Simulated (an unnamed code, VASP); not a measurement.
# PtCl in VASP and in the unnamed code

The input INCAR:

```
ALGO     = Normal         # electronic algorithm
EDIFF    = 1E-7           # SCF threshold, eV
EDIFFG   = -0.01          # ionic threshold
ENCUT    = 500            # plane-wave cutoff, eV
GGA      = PE             # functional
GGA_COMPAT= F            
IBRION   = 2              # ionic algorithm
ISIF     = 3              # what is computed and relaxed
ISMEAR   = 0              # smearing method
LASPH    = T              # aspherical terms in the spheres
LCHARG   = F              # write CHGCAR
LREAL    = F              # projectors in reciprocal space
LWAVE    = F              # write WAVECAR
NELM     = 120            # most SCF steps
NELMIN   = 4            
NSW      = 60             # ionic steps
PREC     = Accurate       # precision mode
SIGMA    = 0.2144         # smearing width, eV
```

Contents of KPOINTS:

```
k-points
0
Gamma
  5 5 5
```

POSCAR

```
PtCl
1.0
    0.0000000000      2.9942320000      2.9942320000
    2.9942320000      0.0000000000      2.9942320000
    2.9942320000      2.9942320000      0.0000000000
Pt Cl
1 1
Direct
    0.0000000000      0.0000000000      0.0000000000
    0.5000000000      0.5000000000      0.5000000000
```

Input for the unnamed code:

```yaml
crystal:
  lattice:
    - [0.0, 2.994232, 2.994232]
    - [2.994232, 0.0, 2.994232]
    - [2.994232, 2.994232, 0.0]
  atoms:
    - { symbol: Pt, position: [0.0, 0.0, 0.0] }
    - { symbol: Cl, position: [0.5, 0.5, 0.5] }
  symmetry: { tolerance: 0.0003 }
kpoints:
  mp_grid: { grid: [5, 5, 5], shift: [0, 0, 0] }
magnetization:
  spin_polarized: false
scf:
  occupations: { method: gaussian, width: 0.2144 }
hamiltonian:
  pseudopotentials: { kind: paw }
  xc: pbe
basis:
  ecutwfc: 420
output:
  forces: true
  stress: true
  eigenvalues: true
relax:
  max_steps: 40
  cell: {}
```

Alike in both runs: task relaxation of cell and atoms; functional PBE; k mesh 5 × 5 × 5; occupations gaussian, width 0.2144 eV; no spin polarisation.

|  | VASP | unnamed code |
| --- | --- | --- |
| version | VASP 6.6.1 | unnamed code |
| potentials or method | VASP PAW PBE potentials, release 64 (Pt, Cl), cutoff 500 eV | PAW plane waves |
| valence electrons in the cell | 17 | 25 |

```tsv
	VASP	unnamed code	unnamed code less VASP
gap on the k mesh at the Fermi level, each at its own relaxed structure (eV)	none	none	-
relaxed volume (Å³/atom)	18.16	18.14	-0.012
relaxed cell length with the largest relative difference (Å)	3.717	3.716	-0.0008
```

A gap of «none» marks a metal or a gap that the smearing closes. VASP's potentials hold 17 valence electrons a cell and the unnamed code's 25, so a difference there can come from the potentials and not from the codes.

The k mesh is coarse, so the values compare programs but aren't converged. Neither program's run includes spin-orbit coupling. Noted on VASP's run: the volume moved by over 15 %.

Run times:

- unnamed code: 4.7 s of wall time on 1 thread of an Arm Neoverse V2, started by `dft run input.yaml --threads 1 --pin off --max-ram 2560MiB --backend cpu --events-out ev --progress --plain --runs-dir out`.

Each time is that of a single run on a shared host, so it is rough. The unnamed code's time covers its whole relaxation, of 7 steps. The unnamed code was a development build. These times show the scale of the cost.
